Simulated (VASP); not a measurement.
# BN (R3m) in VASP: further runs, part 2 of 2

VASP 6.6.1. The steps go on from the part before.

## (4) Single point, LDA (strained cell)

Input file INCAR:

```
SYSTEM = BN
ALGO = Normal ; EDIFF = 1E-6
ENCUT = 600 ; GGA = CA
GGA_COMPAT = .FALSE. ; ISIF = 2
ISMEAR = 0 ; LASPH = .TRUE.
LCHARG = .TRUE. ; LELF = .TRUE.
LREAL = .FALSE. ; LVHAR = .TRUE.
LWAVE = .FALSE. ; NBANDS = 11
NELM = 120 ; PREC = Accurate
SIGMA = 0.02
```

Input file KPOINTS:

```
k-points
0
G
  9 9 9
  0 0 0
```

Input file POSCAR:

```
BN
1.0
   -0.0190923144      1.7887112030      1.7887112030
    1.7887112030     -0.0190923144      1.7887112030
    1.7887112030      1.7887112030     -0.0190923144
B N
1 1
Direct
   -0.0001535215     -0.0001535215     -0.0001535215
    0.2501535215      0.2501535215      0.2501535215
```

Potentials or basis: VASP PAW LDA potentials, release 64 (B, N).

Run with:

```bash
$ cat potpaw_LDA.64/B/POTCAR potpaw_LDA.64/N/POTCAR > POTCAR
$ mpirun -np 1 vasp_std > vasp.out
```

OUTCAR:

```text
SYSTEM = BN
   EDIFF = 1E-6
   ENCUT = 600
   GGA = CA
   ISIF = 2
   ISMEAR = 0
   LASPH = .TRUE.
   LREAL = .FALSE.
   NELM = 120
   PREC = Accurate

 ion  position               nearest neighbor table
   1  1.000  1.000  1.000-   2 1.54   2 1.56   2 1.56   2 1.56
   2  0.250  0.250  0.250-   1 1.54   1 1.56   1 1.56   1 1.56

  LATTYP: Found a trigonal (rhomboedric) cell.
 ALAT       =     2.5296916911
 COS(alpha) =     0.4892983447

  Lattice vectors:

 A1 = (  -0.0190923144,   1.7887112030,   1.7887112030)
 A2 = (   1.7887112030,  -0.0190923144,   1.7887112030)
 A3 = (   1.7887112030,   1.7887112030,  -0.0190923144)

Analysis of symmetry for initial positions (statically):
=====================================================================
 Subroutine PRICEL returns:
 Original cell was already a primitive cell.

 Routine SETGRP: Setting up the symmetry group for a
 trigonal (rhombohedral) supercell.

 Subroutine GETGRP returns: Found  6 space group operations
 (whereof  6 operations were pure point group operations)
 out of a pool of 12 trial point group operations.

The static configuration has the point symmetry C_3v.

Analysis of symmetry for dynamics (positions and initial velocities):
=====================================================================
 Subroutine PRICEL returns:
 Original cell was already a primitive cell.

 Routine SETGRP: Setting up the symmetry group for a
 trigonal (rhombohedral) supercell.

 Subroutine GETGRP returns: Found  6 space group operations
 (whereof  6 operations were pure point group operations)
 out of a pool of 12 trial point group operations.

The dynamic configuration has the point symmetry C_3v.

 Subroutine INISYM returns: Found  6 space group operations
 (whereof  6 operations are pure point group operations),
 and found     1 'primitive' translations

----------------------------------------------------------------------------------------

                                     Primitive cell

  volume of cell :      11.6292

  direct lattice vectors                    reciprocal lattice vectors
    -0.019092314  1.788711203  1.788711203    -0.275094739  0.278062720  0.278062720
     1.788711203 -0.019092314  1.788711203     0.278062720 -0.275094739  0.278062720
     1.788711203  1.788711203 -0.019092314     0.278062720  0.278062720 -0.275094739

  length of vectors
     2.529691691  2.529691691  2.529691691     0.479911313  0.479911313  0.479911313

  position of ions in fractional coordinates (direct lattice)
     0.999846478  0.999846478  0.999846478
     0.250153522  0.250153522  0.250153522

  ion indices of the primitive-cell ions
   primitive index   ion index
                 1           1
                 2           2

----------------------------------------------------------------------------------------

 KPOINTS: k-points

Automatic generation of k-mesh.
 Grid dimensions read from file:
 generate k-points for:    9    9    9

 Generating k-lattice:

  Cartesian coordinates                     Fractional coordinates (reciprocal lattice)
    -0.030566082  0.030895858  0.030895858     0.111111111  0.000000000  0.000000000
     0.030895858 -0.030566082  0.030895858     0.000000000  0.111111111  0.000000000
     0.030895858  0.030895858 -0.030566082     0.000000000  0.000000000  0.111111111

  Length of vectors
     0.053323479  0.053323479  0.053323479

  Shift w.r.t. Gamma in fractional coordinates (k-lattice)
     0.000000000  0.000000000  0.000000000

 Subroutine IBZKPT returns following result:
 ===========================================

 Found     85 irreducible k-points:

 Following reciprocal coordinates:
            Coordinates               Weight
  0.000000  0.000000  0.000000      1.000000
  0.111111  0.000000  0.000000      6.000000
  0.222222  0.000000 -0.000000      6.000000
  0.333333  0.000000  0.000000      6.000000
  0.444444  0.000000 -0.000000      6.000000
  0.111111  0.111111 -0.000000      6.000000
[... 16 lines left out ...]
 -0.333333  0.333333  0.000000      6.000000
  0.444444  0.444444 -0.000000      6.000000
 [... further k-points ...]
   k-points           NKPTS =     85   k-points in BZ     NKDIM =     85   number of bands    NBANDS=     11
   number of dos      NEDOS =    301   number of ions     NIONS =      2
   total plane-waves  NPLWV =   8000
   dimension x,y,z NGX =    20 NGY =   20 NGZ =   20
   dimension x,y,z NGXF=    40 NGYF=   40 NGZF=   40
   ions per type =               1   1
   NGX,Y,Z   is equivalent  to a cutoff of  13.14, 13.14, 13.14 a.u.
   NGXF,Y,Z  is equivalent  to a cutoff of  26.29, 26.29, 26.29 a.u.
 SYSTEM =  BN
   PREC   = accura    normal or accurate (medium, high low for compatibility)
   ISTART =      0    job   : 0-new  1-cont  2-samecut
   ICHARG =      2    charge: 1-file 2-atom 10-const
   ISPIN  =      1    spin polarized calculation?
   LNONCOLLINEAR =      F non collinear calculations
   LSORBIT =      F    spin-orbit coupling
   LASPH  =      T    aspherical Exc in radial PAW
   ENCUT  =  600.0 eV  44.10 Ry    6.64 a.u.   5.05  5.05  5.05*2*pi/ulx,y,z
   NELM   =    120;   NELMIN=  2; NELMDL= -5     # of ELM steps
   EDIFF  = 0.1E-05   stopping-criterion for ELM
   LREAL  =      F    real-space projection
   EDIFFG = 0.1E-04   stopping-criterion for IOM
   NSW    =      0    number of steps for IOM
   IBRION =     -1    ionic relax: 0-MD 1-quasi-New 2-CG
   NFREE  =      0    steps in history (QN), initial steepest desc. (CG)
   ISIF   =      2    stress and relaxation
   ISYM   =      2    0-nonsym 1-usesym 2-fastsym
   POTIM  = 0.5000    time-step for ionic-motion
   TEBEG  =    0.0;   TEEND  =   0.0 temperature during run
   PSTRESS=    0.0 pullay stress
   NELECT =       8.0000    total number of electrons
   NUPDOWN=      -1.0000    fix difference up-down
   EMIN   =  10.00;   EMAX   =-10.00  energy-range for DOS
   EFERMI =   0.00;   METHOD = LEGACY
   ISMEAR =     0;   SIGMA  =   0.02  broadening in eV -4-tet -1-fermi 0-gaus
   EFERMI_NEDOS =   21; number of points for ismear=-14 and -15
   IALGO  =     38    algorithm
   IMIX   =      4    mixing-type and parameters
     AMIX     =   0.40;   BMIX     =  1.00
     AMIX_MAG =   1.60;   BMIX_MAG =  1.00
  volume/ion in A,a.u.               =       5.81        39.24
  Fermi-wavevector in a.u.,A,eV,Ry     =   1.445180  2.730994 28.416381  2.088545
  Thomas-Fermi vector in A             =   2.563391
   LORBIT       =      0    0 simple, 1 ext, 2 COOP (PROOUT), +10 PAW based schemes
   GGA     = CA    functional components
   LHFCALC =     F    Hartree Fock is set to
   AEXX    =    0.0000 exact exchange contribution
   IVDW    =     0    specifies the selected vdW correction
   LEPSILON=     F    determine dielectric tensor
   LRPA    =     F    only Hartree local field effects (RPA)
 non-spin polarized calculation
 Gauss-broadening in eV      SIGMA  =   0.02
  energy-cutoff  :      600.00
  volume of cell :       11.63
 maximum number of plane-waves:       394
   NGX = 11   NGY = 11   NGZ = 11

 number of electron       7.9999999 magnetization

 Free energy of the ion-electron system (eV)
  ---------------------------------------------------
  ext. energy  EPLUGINS =         0.00000000
  ---------------------------------------------------
  free energy    TOTEN  =       -19.40909159 eV

  energy without entropy =      -19.40909159  energy(sigma->0) =      -19.40909159

 E-fermi :   7.7310     XC(G=0): -13.1792

 val. band max:        7.6402525135   @ k =   0.0000   0.0000   0.0000
 cond. band min:      12.0958650647   @ k =   0.4444   0.4444  -0.0000
 fundamental gap:      4.4556125512
 Fermi energy:         7.7310353624

 k-point     1 :       0.0000    0.0000    0.0000
  band No.  band energies     occupation
      1     -12.6632      2.00000
      2       7.5533      2.00000
      3       7.5533      2.00000
      4       7.6403      2.00000
      5      16.2029      0.00000
      6      16.2029      0.00000
      7      16.5387      0.00000
      8      18.3573      0.00000
      9      32.3656      0.00000
     10      35.5638      0.00000
     11      35.5638      0.00000
[... 309 lines left out ...]
 k-point    24 :       0.4444    0.4444   -0.0000
  band No.  band energies     occupation
      1      -7.3063      2.00000
      2      -0.9305      2.00000
      3       2.5760      2.00000
      4       2.7883      2.00000
      5      12.0959      0.00000
      6      16.9368      0.00000
      7      25.1832      0.00000
      8      25.1914      0.00000
      9      28.1812      0.00000
     10      34.9001      0.00000
     11      41.6068      0.00000

 [... further k-points ...]

------------------------ aborting loop because EDIFF is reached ----------------------------------------

  FORCE on cell =-STRESS in cart. coord.  units (eV):
  Direction    XX          YY          ZZ          XY          YZ          ZX
  --------------------------------------------------------------------------------------
  -------------------------------------------------------------------------------------
  Total       -0.3183140     -0.3183140     -0.3183140      0.3588567      0.3588567      0.3588567
  in kB      -43.8548476    -43.8548476    -43.8548476     49.4405149     49.4405149     49.4405149
  external PRESSURE =     -43.8548476 kB  Pullay stress =       0.0000000 kB

 VOLUME and BASIS-vectors are now :
 -----------------------------------------------------------------------------
  energy-cutoff  :      600.00
  volume of cell :       11.63
      direct lattice vectors                 reciprocal lattice vectors
    -0.019092314  1.788711203  1.788711203    -0.275094739  0.278062720  0.278062720
     1.788711203 -0.019092314  1.788711203     0.278062720 -0.275094739  0.278062720
     1.788711203  1.788711203 -0.019092314     0.278062720  0.278062720 -0.275094739

 POSITION                                       TOTAL-FORCE (eV/Angst)
 -----------------------------------------------------------------------------------
      3.55778      3.55778      3.55778        -0.003038     -0.003038     -0.003038
      0.89013      0.89013      0.89013         0.003038      0.003038      0.003038
 -----------------------------------------------------------------------------------
    total drift:                                0.000108      0.000108      0.000108

  FREE ENERGIE OF THE ION-ELECTRON SYSTEM (eV)
  ---------------------------------------------------
  free  energy   TOTEN  =       -19.4090915911 eV

  energy  without entropy=      -19.4090915911  energy(sigma->0) =      -19.40909159
```

OSZICAR:

```text
N       E                     dE             d eps       ncg     rms          rms(c)
DAV:   1     0.104086685866E+02    0.10409E+02   -0.54377E+03  1910   0.807E+02
DAV:   2    -0.200821743348E+02   -0.30491E+02   -0.29369E+02  2205   0.163E+02
DAV:   3    -0.205687907525E+02   -0.48662E+00   -0.48578E+00  2200   0.174E+01
DAV:   4    -0.205693152997E+02   -0.52455E-03   -0.52454E-03  2005   0.717E-01
DAV:   5    -0.205693158164E+02   -0.51664E-06   -0.51665E-06  2155   0.211E-02    0.658E+00
DAV:   6    -0.195553372697E+02    0.10140E+01   -0.32422E+00  1870   0.102E+01    0.311E+00
DAV:   7    -0.194413535685E+02    0.11398E+00   -0.90336E-02  2152   0.249E+00    0.178E+00
DAV:   8    -0.194092582822E+02    0.32095E-01   -0.45201E-02  2080   0.145E+00    0.183E-01
DAV:   9    -0.194091077155E+02    0.15057E-03   -0.92904E-04  2068   0.268E-01    0.827E-02
DAV:  10    -0.194090911355E+02    0.16580E-04   -0.47742E-05  2089   0.637E-02    0.146E-02
DAV:  11    -0.194090915911E+02   -0.45560E-06   -0.11704E-06  1344   0.798E-03
   1 F= -.19409092E+02 E0= -.19409092E+02  d E =-.174423E-13
```

It took 10 s on 1 thread of Intel Xeon 8481C, shared host; peak memory 0.12 GiB.

What came out:

```yaml
Free_energy: -19.4091 eV
Pressure: -4.4 GPa
Largest_force: 0.005 eV/Å
Band_gap_on_the_k_mesh: 4.46 eV (least direct gap 8.56 eV)
```

Forces on the atoms (eV/Å):
```
B   -0.003 -0.003 -0.003
N    0.003  0.003  0.003
```

Stress tensor (GPa, compression positive):
```
-4.39  4.94  4.94
 4.94 -4.39  4.94
 4.94  4.94 -4.39
```

Caveat: the cell differs from its parent crystal (strained cell); the cell stands under tension. A k mesh can miss the band edges.

## (5) Single point, LDA (strained cell)

Input file INCAR:

```
ALGO = Normal ; EDIFF = 1E-6
ENCUT = 600 ; GGA_COMPAT = F
ISIF = 2 ; ISMEAR = 0
LASPH = T ; LCHARG = T
LELF = T ; LREAL = F
LVHAR = T ; LWAVE = F
NBANDS = 11 ; NELM = 120
PREC = Accurate ; SIGMA = 0.02
```

Input file KPOINTS:

```
k-points
0
Gamma
  9 9 9
```

Input file POSCAR:

```
BN
1.0
   -0.0138683940      1.7939351234      1.7939351234
    1.7939351234     -0.0138683940      1.7939351234
    1.7939351234      1.7939351234     -0.0138683940
B N
1 1
Direct
   -0.0000914093     -0.0000914093     -0.0000914093
    0.2500914093      0.2500914093      0.2500914093
```

Run with:

```bash
$ cat potpaw_LDA.64/B/POTCAR potpaw_LDA.64/N/POTCAR > POTCAR
$ mpirun -np 1 vasp_std > vasp.out
```

Run time: 16 s. Hardware: 1 thread of Intel Xeon (Emerald Rapids), shared host; peak memory 0.12 GiB.

Results (log left out):

* Free energy: -19.4103 eV
* Pressure: -6.1 GPa
* Largest force: 0.005 eV/Å
* Band gap on the k mesh: 4.47 eV (least direct gap 8.60 eV)

Forces on the atoms (eV/Å):
```
B   -0.003 -0.003 -0.003
N    0.003  0.003  0.003
```

Stress tensor (GPa, compression positive):
```
-6.12  3.55  3.55
 3.55 -6.12  3.55
 3.55  3.55 -6.12
```

Levels at points of the mesh, in eV from the valence-band top:
```
           k point  band 1  band 2  band 3  band 4  band 5  band 6  band 7  band 8  band 9
(0.00, 0.00, 0.00)  -20.23   -0.06   -0.06    0.00    8.60    8.60    8.86   10.62   24.66
```

Caveat: the cell differs from its parent crystal (strained cell); the cell stands under tension. A k mesh can miss the band edges.

## (6) Relaxation of the atoms, LDA (strained cell)

Input file INCAR:

```
SYSTEM = BN
ALGO     = Normal         ! electronic algorithm
EDIFF    = 1E-7           ! SCF threshold, eV
EDIFFG   = -0.002         ! ionic threshold
ENCUT    = 520            ! plane-wave cutoff, eV
GGA_COMPAT= .False.      
IBRION   = 2              ! ionic algorithm
ISIF     = 2              ! what is computed and relaxed
ISMEAR   = 0              ! smearing method
LASPH    = .True.         ! aspherical terms in the spheres
LCHARG   = .False.        ! write CHGCAR
LREAL    = .False.        ! projectors in reciprocal space
LWAVE    = .False.        ! write WAVECAR
NELM     = 120            ! most SCF steps
NELMIN   = 4            
NSW      = 60             ! ionic steps
PREC     = Accurate       ! precision mode
SIGMA    = 0.02           ! smearing width, eV
```

Input file KPOINTS:

```
k-points
0
Gamma
  9 9 9
  0 0 0
```

Input file POSCAR:

```
BN
1.0
   -0.0139116468      1.7938918706      1.7938918706
    1.7938918706     -0.0139116468      1.7938918706
    1.7938918706      1.7938918706     -0.0139116468
B N
1 1
Direct
   -0.0000914093     -0.0000914093     -0.0000914093
    0.2500914093      0.2500914093      0.2500914093
```

Potentials or basis: VASP PAW LDA potentials, release 64 (B, N).

Run with:

```bash
$ cat potpaw_LDA.64/B/POTCAR potpaw_LDA.64/N/POTCAR > POTCAR
$ mpirun -np 1 vasp_std > vasp.out
```

Wall time 14 s (1 thread of Intel Xeon 8481C, shared host); peak memory 0.12 GiB.

The run converged. Its results:

- Free energy: -19.4078 eV
- Energy gained by relaxing: 0.0 meV/atom
- Ionic steps: 3
- Pressure after relaxing: -5.9 GPa
- Band gap on the k mesh: 4.47 eV (least direct gap 8.59 eV)

Stress tensor (GPa, compression positive):
```
-5.89  3.56  3.56
 3.56 -5.89  3.56
 3.56  3.56 -5.89
```

Final structure:
```
B N
1.0
    -0.01391    1.79389    1.79389
     1.79389   -0.01391    1.79389
     1.79389    1.79389   -0.01391
B N
1 1
Direct
  0.99989 0.99989 0.99989
  0.25011 0.25011 0.25011
```

Levels at points of the mesh, in eV from the valence-band top:
| k point | band 1 | band 2 | band 3 | band 4 | band 5 | band 6 | band 7 | band 8 |
| --- | --- | --- | --- | --- | --- | --- | --- | --- |
| (0.00, 0.00, 0.00) | -20.24 | -0.06 | -0.06 | 0.00 | 8.59 | 8.59 | 8.85 | 10.62 |

Caveat: the cell differs from its parent crystal (strained cell). A k mesh can miss the band edges.

## (7) Single point, LDA (strained cell)

Input file INCAR:

```
PREC = Accurate
ENCUT = 600
EDIFF = 1E-6
ISMEAR = 0
SIGMA = 0.02
LREAL = False
LASPH = True
NELM = 120
ALGO = Normal
ISIF = 2
LWAVE = False
LCHARG = False
NBANDS = 11
GGA_COMPAT = False
```

Input file KPOINTS:

```
regular mesh
0
Gamma
  9 9 9
```

POSCAR is that of step 6.

Run with:

```bash
$ cat potpaw_LDA.64/B/POTCAR potpaw_LDA.64/N/POTCAR > POTCAR
$ mpirun -np 1 vasp_std > vasp.out
```

Run time: 7.4 s. Hardware: 1 thread of Intel Xeon 8481C, shared host; peak memory 0.12 GiB.

It converged, with:

```yaml
Free_energy: -19.4103 eV
Pressure: -6.1 GPa
Largest_force: 0.005 eV/Å
Band_gap_on_the_k_mesh: 4.47 eV (least direct gap 8.60 eV)
```

Forces in eV/Å, atoms in the order of the input:
```
B   -0.003 -0.003 -0.003
N    0.003  0.003  0.003
```

Stress tensor (GPa, compression positive):
```
-6.10  3.56  3.56
 3.56 -6.10  3.56
 3.56  3.56 -6.10
```

Levels at points of the mesh, in eV from the valence-band top:
```csv
k point,band 2,band 3,band 4,band 5,band 6,band 7
"(0.00, 0.00, 0.00)",-0.06,-0.06,0.00,8.60,8.60,8.86
```

Caveat: the cell differs from its parent crystal (strained cell); the cell stands under tension. A k mesh can miss the band edges.

## (8) Overview

| task | cell | cutoff (eV) | smearing | gap on the mesh (eV) | pressure (GPa) | largest force (eV/Å) |
| --- | --- | --- | --- | --- | --- | --- |
| single point | a = 2.580 Å, angles 59.4°, 2 atoms, atomic positions A | 600 | gaussian 0.02 eV | 4.46 | -15.3 | - |
| single point | a = 2.537 Å, angles 60.5°, 2 atoms, atomic positions B | 600 | gaussian 0.01 eV | 4.47 | -6.1 | 0.01 |
| single point | a = 2.530 Å, angles 60.7°, 2 atoms, atomic positions C | 600 | gaussian 0.02 eV | 4.46 | -4.4 | 0.01 |
| single point | a = 2.537 Å, angles 60.5°, 2 atoms, atomic positions B | 600 | gaussian 0.02 eV | 4.47 | -6.1 | 0.01 |
| relaxation of the atoms | atoms relaxed from a = 2.537 Å, angles 60.5°, 2 atoms, atomic positions B | 520 | gaussian 0.02 eV | 4.47 | -5.9 | - |

Alike in all rows: level LDA; potentials or basis VASP PAW LDA potentials, release 64 (B, N); no spin polarisation; k mesh 9 × 9 × 9.

Caveats: the cell stands under tension (at least some runs).

Absolute energies hang on the potentials; compare differences alone.
